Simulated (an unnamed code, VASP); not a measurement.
## SiGe2N4: VASP beside the unnamed code

```
CELL_PARAMETERS angstrom
7.89334 0.00000 0.00124
0.00000 3.01974 0.00000
-3.94560 0.00000 6.84180
ATOMIC_POSITIONS crystal
Ge 0.60006 0.50000 0.82983
Ge 0.22654 0.50000 0.40185
Ge 0.16752 0.50000 0.76493
Ge 0.41253 0.00000 0.17461
Si 0.82594 0.00000 0.23671
Si 0.76556 0.00000 0.59033
N 0.33350 0.50000 0.66689
N 0.67720 0.00000 0.34045
N 0.69857 0.50000 0.65839
N 0.68236 0.00000 0.98257
N 0.01804 0.00000 0.70012
N 0.95866 0.50000 0.30158
N 0.29526 0.00000 0.32370
N 0.33827 0.50000 0.02804
```

Alike in both runs: task single point; functional r2SCAN; k mesh 4 × 8 × 4; no spin polarisation.

|  | VASP | unnamed code |
| --- | --- | --- |
| version | VASP 6.6.1 | unnamed code |
| potentials or method | VASP PAW PBE potentials, release 64 (Ge_d, Si, N) | plane waves, PAW |
| plane-wave cutoff (eV) | 520 | 500 |
| occupations | gaussian, width 0.01 eV | fixed |
| valence electrons in the cell | 104 | 104 |

```tsv
	VASP	unnamed code	unnamed code less VASP
gap on the k mesh at the Fermi level (eV)	3.42	3.43	+0.019
pressure (GPa)	0.4	0.0	-0.39
rms of the force components (eV/Å)	0.021	0.001	-0.0194
```

VASP's potentials were made for PBE, not for r2SCAN.

How long it took:

|  | VASP | unnamed code |
| --- | --- | --- |
| wall time | not given | 13 s |
| run on | 1 core | 2 threads |
| processor | virtual AMD Turin | AMD EPYC 7R13 (Zen 3) |
| GPUs | none | 1 NVIDIA H100 GPU |
| launch command | `mpirun -np 1 vasp_std > vasp.out` | not recorded |

Each run was timed once on a shared host, so it is rough. A run may also have computed things that aren't shown. The unnamed code was a development build.
